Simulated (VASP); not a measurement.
Input of a VASP 6.6.1 run:

The input INCAR:

```
PREC = Accurate
ENCUT = 520
EDIFF = 1E-6
ISMEAR = 0
SIGMA = 0.05
LREAL = Auto
LASPH = T
NELM = 100
ALGO = Normal
ISIF = 2
LWAVE = F
LCHARG = T
GGA = PE
LELF = T
LVHAR = T
NBANDS = 55
```

The input KPOINTS:

```
regular mesh
0
Gamma
  3 3 1
```

Contents of POSCAR:

```
BH7C16
1.0
    5.0487420000      0.0000000000      0.0000000000
    2.5243710000      4.3723390000      0.0000000000
    0.0000000000      0.0000000000     16.6764260000
H C B
7 16 1
Direct
    0.1666666800      0.1666666700      0.0599648900
    0.6666667300      0.1666666700      0.0599648900
    0.1666666900      0.6666667000      0.0599648900
    0.6666667300      0.6666667000      0.0599648900
    1.5052565149      0.0052287178      0.3469114326
    1.0071999952      0.5071106726      0.3444900661
    0.8169263894      0.3167795007      0.4178330314
    0.1666666800      0.1666666700      0.1259262600
    0.6666667300      0.1666666700      0.1259262600
    0.1666666900      0.6666667000      0.1259262600
    0.6666667300      0.6666667000      0.1259262600
   -0.1666666700      0.3333333500      0.1568252800
    0.3333333700      0.3333333500      0.1568252800
   -0.1666666600      0.8333333700      0.1568252800
    0.3333333800      0.8333333700      0.1568252800
   -0.1623961262      0.3376245374      0.2457032753
    0.3382913737      0.3294098597      0.2497159680
   -0.1705827313      0.8382864535      0.2497163148
    0.3299823766      0.8299711253      0.2571681250
   -0.0164800104      0.0128828745      0.2826712128
    0.4975027576     -0.0025164189      0.2803737784
    0.0048813570      0.5048865458      0.2781570143
    0.5128972057      0.4835067104      0.2826723452
    0.7662343515      0.2662037733      0.3508742510
```

Potentials or basis: VASP PAW PBE potentials, release 64 (H, C, B).

Launch:

```bash
$ cat potpaw_PBE.64/H/POTCAR potpaw_PBE.64/C/POTCAR potpaw_PBE.64/B/POTCAR > POTCAR
$ mpirun -np 1 vasp_std > vasp.out
```

Question: Estimate the largest force.

Answer: 2.423 eV/Å.

Question: What does it give for the band gap on the k mesh?

Answer: 2.54 eV.

Forces on the atoms (eV/Å):
```
H    0.010 -0.043 -0.229
H    0.042  0.024 -0.180
H   -0.019 -0.011 -0.228
H   -0.032  0.030 -0.229
H   -0.001 -0.001  0.017
H    0.003  0.003  0.037
H   -0.002  0.000  0.011
C    0.064 -0.108  1.181
C   -0.067 -0.038  1.031
C    0.082  0.048  1.264
C   -0.062  0.110  1.181
C    0.337  0.195 -2.392
C    0.143 -0.123 -0.907
C   -0.035  0.185 -0.907
C   -0.464 -0.268  0.286
C   -0.009 -0.008 -0.011
C    0.002  0.004  0.013
C    0.005  0.000  0.013
C   -0.006 -0.003 -0.010
C    0.001 -0.024  0.021
C    0.006  0.005  0.025
C    0.016  0.007 -0.017
C   -0.022  0.013  0.021
B    0.007  0.003  0.008
```

Caveat: the k points lie up to 0.48 Å⁻¹ apart; there is no dipole correction, which matters where the two faces differ.

Time and hardware: the PBE single point behind this (24 atoms in its input) took 11 min of wall time on one MPI rank of Intel Xeon 8259CL. The host was shared, so the time is rough.
